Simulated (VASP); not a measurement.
# ScAl3 (Pm-3m) in VASP: a series of runs

Aim: see how the results for ScAl3 move with the level of theory and the settings. Levels: LDA, PBEsol. Tasks: elastic constants, band structure.

All numbers are computed with VASP 6.6.1; they aren't measurements. Logs are shortened: lines on timing, memory, paths and dates and some standing lists are left out, and cuts for length are marked.

## (1) The cell of the first run

The structure is cubic, space group Pm-3m (No. 221). Conventional cell: a = 4.088 Å, b = 4.088 Å, c = 4.088 Å, α = 90.00°, β = 90.00°, γ = 90.00°. Sc (site symmetry m-3m) has 12 Al at 2.89 Å within 3.8 Å. Al (site symmetry 4/mmm) has 4 Sc at 2.89 Å and 8 Al at 2.89 Å within 3.8 Å.

## (2) Elastic constants, LDA

Input file INCAR:

```
  ALGO = Normal
  EDIFF = 1E-8
  ENCUT = 500
  GGA_COMPAT = F
  IBRION = 6
  ISIF = 3
  ISMEAR = -1
  LASPH = T
  LCHARG = T
  LREAL = F
  LWAVE = F
  NELM = 120
  NFREE = 2
  NSW = 1
  POTIM = 0.015
  PREC = Accurate
  SIGMA = 0.05
```

Input file KPOINTS:

```
k-points
0
Gamma
  5 5 5
```

Input file POSCAR:

```
ScAl3
1.0
    4.0878065700      0.0000000000      0.0000000000
    0.0000000000      4.0878065700      0.0000000000
    0.0000000000      0.0000000000      4.0878065700
Sc Al
1 3
Direct
    0.0000000000      0.0000000000      0.0000000000
    0.5000000000      0.5000000000      0.0000000000
    0.0000000000      0.5000000000      0.5000000000
    0.5000000000      0.0000000000      0.5000000000
```

Potentials or basis: VASP PAW LDA potentials, release 64 (Sc_sv, Al).

The run is started by

```sh
$ cat potpaw_LDA.64/Sc_sv/POTCAR potpaw_LDA.64/Al/POTCAR > POTCAR
$ mpirun -np 1 vasp_std > vasp.out
```

OUTCAR:

```text
EDIFF = 1E-8
   ENCUT = 500
   IBRION = 6
   ISIF = 3
   ISMEAR = -1
   LASPH = T
   LREAL = F
   NELM = 120
   NFREE = 2
   NSW = 1
   POTIM = 0.015
   PREC = Accurate

 ion  position               nearest neighbor table
   1  0.000  0.000  0.000-   2 2.89   3 2.89   4 2.89   3 2.89   4 2.89   2 2.89   3 2.89   3 2.89
                             2 2.89   4 2.89   4 2.89   2 2.89
   2  0.500  0.500  0.000-   1 2.89   3 2.89   4 2.89   3 2.89   4 2.89   1 2.89   4 2.89   4 2.89
                             1 2.89   3 2.89   3 2.89   1 2.89
   3  0.000  0.500  0.500-   1 2.89   2 2.89   4 2.89   1 2.89   2 2.89   1 2.89   4 2.89   1 2.89
                             2 2.89   4 2.89   2 2.89   4 2.89
   4  0.500  0.000  0.500-   1 2.89   2 2.89   3 2.89   1 2.89   2 2.89   2 2.89   3 2.89   2 2.89
                             1 2.89   3 2.89   1 2.89   3 2.89

  LATTYP: Found a simple cubic cell.
 ALAT       =     4.0878065700

  Lattice vectors:

 A1 = (   4.0878065700,   0.0000000000,   0.0000000000)
 A2 = (   0.0000000000,   4.0878065700,   0.0000000000)
 A3 = (   0.0000000000,   0.0000000000,   4.0878065700)

Analysis of symmetry for initial positions (statically):
=====================================================================
 Subroutine PRICEL returns:
 Original cell was already a primitive cell.

 Routine SETGRP: Setting up the symmetry group for a
 simple cubic supercell.

 Subroutine GETGRP returns: Found 48 space group operations
 (whereof 48 operations were pure point group operations)
 out of a pool of 48 trial point group operations.

The static configuration has the point symmetry O_h .

Analysis of symmetry for dynamics (positions and initial velocities):
=====================================================================
 Subroutine PRICEL returns:
 Original cell was already a primitive cell.

 Routine SETGRP: Setting up the symmetry group for a
 simple cubic supercell.

 Subroutine GETGRP returns: Found 48 space group operations
 (whereof 48 operations were pure point group operations)
 out of a pool of 48 trial point group operations.

The dynamic configuration has the point symmetry O_h .

 Subroutine INISYM returns: Found 48 space group operations
 (whereof 48 operations are pure point group operations),
 and found     1 'primitive' translations

----------------------------------------------------------------------------------------

                                     Primitive cell

  volume of cell :      68.3079

  direct lattice vectors                    reciprocal lattice vectors
     4.087806570  0.000000000  0.000000000     0.244629970  0.000000000  0.000000000
     0.000000000  4.087806570  0.000000000     0.000000000  0.244629970  0.000000000
     0.000000000  0.000000000  4.087806570     0.000000000  0.000000000  0.244629970

  length of vectors
     4.087806570  4.087806570  4.087806570     0.244629970  0.244629970  0.244629970

  position of ions in fractional coordinates (direct lattice)
     0.000000000  0.000000000  0.000000000
     0.500000000  0.500000000  0.000000000
     0.000000000  0.500000000  0.500000000
     0.500000000  0.000000000  0.500000000

  ion indices of the primitive-cell ions
   primitive index   ion index
                 1           1
                 2           2
                 3           3
                 4           4

----------------------------------------------------------------------------------------

 KPOINTS: k-points

Automatic generation of k-mesh.
 Grid dimensions read from file:
 generate k-points for:    5    5    5

 Generating k-lattice:

  Cartesian coordinates                     Fractional coordinates (reciprocal lattice)
     0.048925994  0.000000000  0.000000000     0.200000000  0.000000000  0.000000000
     0.000000000  0.048925994  0.000000000     0.000000000  0.200000000  0.000000000
     0.000000000  0.000000000  0.048925994     0.000000000  0.000000000  0.200000000

  Length of vectors
     0.048925994  0.048925994  0.048925994

  Shift w.r.t. Gamma in fractional coordinates (k-lattice)
     0.000000000  0.000000000  0.000000000

[... 37 lines left out ...]
   EDIFFG = 0.1E-06   stopping-criterion for IOM
   NSW    =     85    number of steps for IOM
   IBRION =      6    ionic relax: 0-MD 1-quasi-New 2-CG
   NFREE  =      2    steps in history (QN), initial steepest desc. (CG)
   ISIF   =      3    stress and relaxation
   ISYM   =      2    0-nonsym 1-usesym 2-fastsym
   POTIM  = 0.0150    time-step for ionic-motion
   TEBEG  =    0.0;   TEEND  =   0.0 temperature during run
   PSTRESS=    0.0 pullay stress
   NELECT =      20.0000    total number of electrons
   NUPDOWN=      -1.0000    fix difference up-down
   EMIN   =  10.00;   EMAX   =-10.00  energy-range for DOS
   EFERMI =   0.00;   METHOD = LEGACY
   ISMEAR =    -1;   SIGMA  =   0.05  broadening in eV -4-tet -1-fermi 0-gaus
   EFERMI_NEDOS =   21; number of points for ismear=-14 and -15
   IALGO  =     38    algorithm
   IMIX   =      4    mixing-type and parameters
     AMIX     =   0.40;   BMIX     =  1.00
     AMIX_MAG =   1.60;   BMIX_MAG =  1.00
  volume/ion in A,a.u.               =      17.08       115.24
  Fermi-wavevector in a.u.,A,eV,Ry     =   1.087079  2.054282 16.078563  1.181741
  Thomas-Fermi vector in A             =   2.223230
   LORBIT       =      0    0 simple, 1 ext, 2 COOP (PROOUT), +10 PAW based schemes
   GGA     = CA    functional components
   LHFCALC =     F    Hartree Fock is set to
   AEXX    =    0.0000 exact exchange contribution
   IVDW    =     0    specifies the selected vdW correction
   LEPSILON=     F    determine dielectric tensor
   LRPA    =     F    only Hartree local field effects (RPA)
 finite differences with symmetry
 non-spin polarized calculation
  energy-cutoff  :      500.00
  volume of cell :       68.31
 maximum number of plane-waves:      1763
 NGX is ok and might be reduce to    30
   NGX = 15   NGY = 15   NGZ = 15

--------------------------------------- Ionic step        1  -------------------------------------------

 number of electron      19.9999996 magnetization

 Free energy of the ion-electron system (eV)
  ---------------------------------------------------
  ext. energy  EPLUGINS =         0.00000000
  ---------------------------------------------------
  free energy    TOTEN  =       -21.27548096 eV

  energy without entropy =      -21.26090331  energy(sigma->0) =      -21.26819213

------------------------ aborting loop because EDIFF is reached ----------------------------------------

  FORCE on cell =-STRESS in cart. coord.  units (eV):
  Direction    XX          YY          ZZ          XY          YZ          ZX
  --------------------------------------------------------------------------------------
  -------------------------------------------------------------------------------------
  Total       -1.5541206     -1.5541206     -1.5541206      0.0000000     -0.0000000      0.0000000
  in kB      -36.4522451    -36.4522451    -36.4522451      0.0000000     -0.0000000      0.0000000
  external PRESSURE =     -36.4522451 kB  Pullay stress =       0.0000000 kB
[... 95 lines left out ...]
  FREE ENERGIE OF THE ION-ELECTRON SYSTEM (eV)
  ---------------------------------------------------
  free  energy   TOTEN  =       -21.2908589143 eV

  energy  without entropy=      -21.2781754532  energy(sigma->0) =      -21.28451718

[... ionic steps 4 to 16 ...]

--------------------------------------- Ionic step       17  -------------------------------------------

 number of electron      19.9999996 magnetization

------------------------ aborting loop because EDIFF is reached ----------------------------------------
[... 71 lines left out ...]
--------------------------------------- Ionic step       19  -------------------------------------------

 number of electron      19.9999996 magnetization

 Free energy of the ion-electron system (eV)
  ---------------------------------------------------
  ext. energy  EPLUGINS =         0.00000000
  ---------------------------------------------------
  free energy    TOTEN  =       -21.27498836 eV

  energy without entropy =      -21.26040811  energy(sigma->0) =      -21.26769823

 E-fermi :   7.1690     XC(G=0): -10.6072

 val. band max:        6.6189920036   @ k =   0.0000   0.4000   0.4000
 cond. band min:       7.1894346228   @ k =   0.0000   0.4000   0.2000
 fundamental gap:      0.5704426192
 Fermi energy:         7.1690101291

 k-point     1 :       0.0000    0.0000    0.0000
  band No.  band energies     occupation
      1     -41.3528      2.00000
      2     -20.4013      2.00000
      3     -20.4013      2.00000
      4     -20.4013      2.00000
      5      -2.9247      2.00000
      6       4.4090      2.00000
      7       4.4090      2.00000
      8       5.2890      2.00000
      9       5.2890      2.00000
     10       5.2894      2.00000
     11       8.3072      0.00000
     12       8.3072      0.00000
     13       8.3072      0.00000
     14       8.3702      0.00000
[... 318 lines left out ...]
  FREE ENERGIE OF THE ION-ELECTRON SYSTEM (eV)
  ---------------------------------------------------
  free  energy   TOTEN  =       -21.2749883587 eV

  energy  without entropy=      -21.2604081064  energy(sigma->0) =      -21.26769823

 INTERNAL STRAIN TENSORS FROM STRAINED CELLS
 ============================================

 INTERNAL STRAIN TENSOR FOR ION    1 for displacements in x,y,z  (eV/Angst):
          X           Y           Z          XY          YZ          ZX
  --------------------------------------------------------------------------------
  x     0.00000     0.00000     0.00000     0.00000     0.00000    -0.00000
  y     0.00000     0.00000     0.00000     0.00000     0.00000     0.00000
  z     0.00000     0.00000     0.00000     0.00000     0.00000     0.00000

 INTERNAL STRAIN TENSORS FROM DISPLACED ATOMS
 ============================================

 INTERNAL STRAIN TENSOR FOR ION    1 for displacements in x,y,z  (eV/Angst):
          X           Y           Z          XY          YZ          ZX
  --------------------------------------------------------------------------------
  x     0.00000     0.00000     0.00000     0.00000     0.00000     0.00000
  y     0.00000     0.00000     0.00000     0.00000     0.00000     0.00000
  z     0.00000     0.00000     0.00000     0.00000     0.00000     0.00000

 INTERNAL STRAIN TENSOR FOR ION    4 for displacements in x,y,z  (eV/Angst):
          X           Y           Z          XY          YZ          ZX
  --------------------------------------------------------------------------------
  x     0.00000     0.00000     0.00000     0.00000     0.00000     0.00000
  y     0.00000     0.00000     0.00000     0.00000     0.00000     0.00000
  z     0.00000     0.00000     0.00000     0.00000     0.00000     0.00000

 Eigenvectors and eigenvalues of the dynamical matrix
 ----------------------------------------------------

   1 f  =    9.870075 THz    62.015512 2PiTHz  329.230274 cm-1    40.819333 meV
             X         Y         Z           dx          dy          dz
      0.000000  0.000000  0.000000     0.236064   -0.577220    0.029570
      2.043903  2.043903  0.000000    -0.198457    0.485263    0.011529
      0.000000  2.043903  2.043903     0.092038    0.485263   -0.024859
      2.043903  0.000000  2.043903    -0.198457   -0.225050   -0.024859
[... 71 lines left out ...]
  12 f/i=    0.002600 THz     0.016334 2PiTHz    0.086714 cm-1     0.010751 meV
             X         Y         Z           dx          dy          dz
      0.000000  0.000000  0.000000     0.250770    0.460759    0.286696
      2.043903  2.043903  0.000000     0.194159    0.356743    0.221929
      0.000000  2.043903  2.043903     0.194120    0.356743    0.221974
      2.043903  0.000000  2.043903     0.194159    0.356671    0.221974

--------------------------------------------------------------------------------------------------------

 ELASTIC MODULI CONTR FROM IONIC RELAXATION (kBar)
 Direction    XX          YY          ZZ          XY          YZ          ZX
 --------------------------------------------------------------------------------
 XX           0.0000      0.0000      0.0000      0.0000      0.0000      0.0000
 YY           0.0000      0.0000      0.0000      0.0000      0.0000      0.0000
 ZZ           0.0000      0.0000      0.0000      0.0000      0.0000      0.0000
 XY           0.0000      0.0000      0.0000      0.0000      0.0000      0.0000
 YZ           0.0000      0.0000      0.0000      0.0000      0.0000      0.0000
 ZX           0.0000      0.0000      0.0000      0.0000      0.0000      0.0000
 --------------------------------------------------------------------------------

 TOTAL ELASTIC MODULI (kBar)
 Direction    XX          YY          ZZ          XY          YZ          ZX
 --------------------------------------------------------------------------------
 XX        1661.2356    454.3040    454.3040      0.0000      0.0000     -0.0000
 YY         454.3040   1661.2356    454.3040     -0.0000      0.0000     -0.0000
 ZZ         454.3040    454.3040   1661.2356     -0.0000     -0.0000     -0.0000
 XY           0.0000     -0.0000     -0.0000    739.6995      0.0000      0.0000
 YZ           0.0000      0.0000     -0.0000      0.0000    739.6995      0.0000
 ZX          -0.0000     -0.0000     -0.0000      0.0000      0.0000    739.6995
 --------------------------------------------------------------------------------
```

It took 3.6 min on 1 thread of Intel Xeon Platinum 8488C (Sapphire Rapids), shared host; peak memory 0.19 GiB.

What came out:

```yaml
Elastic_constants_C11_C12_C44: 162, 42, 74 GPa
Voigt_bulk_modulus: 82 GPa
Highest_phonon_frequency_at_Γ: 329 cm⁻¹
```

Phonon frequencies in cm⁻¹ (negative: imaginary):
```
              q point                                frequencies
(0.000, 0.000, 0.000)  0 0 0 228 228 228 249 249 249 329 329 329
```

Elastic tensor in Voigt notation (GPa, in the Cartesian axes of the cell as first typed):
```
162  42  42   0   0   0
 42 162  42   0   0   0
 42  42 162   0   0   0
  0   0   0  74   0   0
  0   0   0   0  74   0
  0   0   0   0   0  74
```

Clamped-ion elastic tensor (GPa):
```
162  42  42   0   0   0
 42 162  42   0   0   0
 42  42 162   0   0   0
  0   0   0  74   0   0
  0   0   0   0  74   0
  0   0   0   0   0  74
```

Pressure term: the cell is under a tension of 3.6 GPa (a pressure of −3.6 GPa), the mean of the first three numbers on OUTCAR's first "in kB" line. By the convention of its IBRION = 6 tables, VASP leaves the pressure out of the nine constants of the upper-left block (C11, C12, …, C33). The slopes of stress against strain, which give the moduli and decide stability, include it. So 3.6 GPa was taken from those nine, and the others, such as C44, are unchanged. That makes C11 162 GPa in place of 166, and the Voigt bulk modulus 82 GPa in place of 86. The table in the OUTCAR excerpt is as VASP printed it.

Caveat: the cell is under stress, which shifts elastic constants.

## (3) Band structure, PBEsol

Input file INCAR:

```
SYSTEM = ScAl3
GGA      = PS             ! functional
ISMEAR   = -1             ! smearing method
SIGMA    = 0.02           ! smearing width, eV
LWAVE    = .False.        ! write WAVECAR
LCHARG   = .False.        ! write CHGCAR
NBANDS   = 37             ! bands
PREC     = Accurate       ! precision mode
LASPH    = .True.         ! aspherical terms in the spheres
LREAL    = .False.        ! projectors in reciprocal space
ALGO     = Normal         ! electronic algorithm
EDIFF    = 1E-7           ! SCF threshold, eV
NELM     = 120            ! most SCF steps
GGA_COMPAT= .False.      
ENCUT    = 480            ! plane-wave cutoff, eV
LMAXMIX  = 4              ! l up to which the mixer works
```

Input file KPOINTS:

```
Automatic mesh
0
Gamma
  11 11 11
  0 0 0
```

Input file KPOINTS_OPT:

```
path GXMGRX,MR
12
line-mode
reciprocal
 0.0000000000  0.0000000000  0.0000000000  G
 0.0000000000  0.5000000000  0.0000000000  X

 0.0000000000  0.5000000000  0.0000000000  X
 0.5000000000  0.5000000000  0.0000000000  M

 0.5000000000  0.5000000000  0.0000000000  M
 0.0000000000  0.0000000000  0.0000000000  G

 0.0000000000  0.0000000000  0.0000000000  G
 0.5000000000  0.5000000000  0.5000000000  R

 0.5000000000  0.5000000000  0.5000000000  R
 0.0000000000  0.5000000000  0.0000000000  X

 0.5000000000  0.5000000000  0.0000000000  M
 0.5000000000  0.5000000000  0.5000000000  R
```

POSCAR is that of step 2.

Potentials or basis: VASP PAW PBE potentials, release 64 (Sc_sv, Al).

The run is started by

```sh
$ cat potpaw_PBE.64/Sc_sv/POTCAR potpaw_PBE.64/Al/POTCAR > POTCAR
$ mpirun -np 1 vasp_std > vasp.out
```

Wall time 85 s (1 thread of Intel Xeon 6975P-C (Granite Rapids), shared host); peak memory 0.28 GiB.

Results (log left out):

```
Free energy             : -20.7652 eV
Pressure                : -1.0 GPa
Band gap along the path : zero within the smearing
```

Levels at the corners of the path, in eV from the Fermi level:
```csv
point,band 6,band 7,band 8,band 9,band 10,band 11,band 12,band 13,band 14,band 15
Γ,-2.61,-2.61,-1.78,-1.78,-1.78,1.24,1.32,1.32,1.32,4.81
X,-7.30,-1.69,-1.69,-1.47,0.90,1.03,1.03,1.37,1.65,2.18
X,-7.30,-1.69,-1.69,-1.47,0.90,1.03,1.03,1.37,1.65,2.18
M,-5.60,-5.60,-4.35,-0.52,-0.52,1.23,1.38,2.08,2.51,3.46
M,-5.60,-5.60,-4.35,-0.52,-0.52,1.23,1.38,2.08,2.51,3.46
Γ,-2.61,-2.61,-1.78,-1.78,-1.78,1.24,1.32,1.32,1.32,4.81
Γ,-2.61,-2.61,-1.78,-1.78,-1.78,1.24,1.32,1.32,1.32,4.81
R,-4.77,-4.77,-4.45,-2.93,-2.93,-2.93,0.93,2.62,2.62,4.07
R,-4.77,-4.77,-4.45,-2.93,-2.93,-2.93,0.93,2.62,2.62,4.07
X,-7.30,-1.69,-1.69,-1.47,0.90,1.03,1.03,1.37,1.65,2.18
M,-5.60,-5.60,-4.35,-0.52,-0.52,1.23,1.38,2.08,2.51,3.46
R,-4.77,-4.77,-4.45,-2.93,-2.93,-2.93,0.93,2.62,2.62,4.07
```

Caveat: the PAW data sets were made with another functional, which shifts forces and pressure a little.
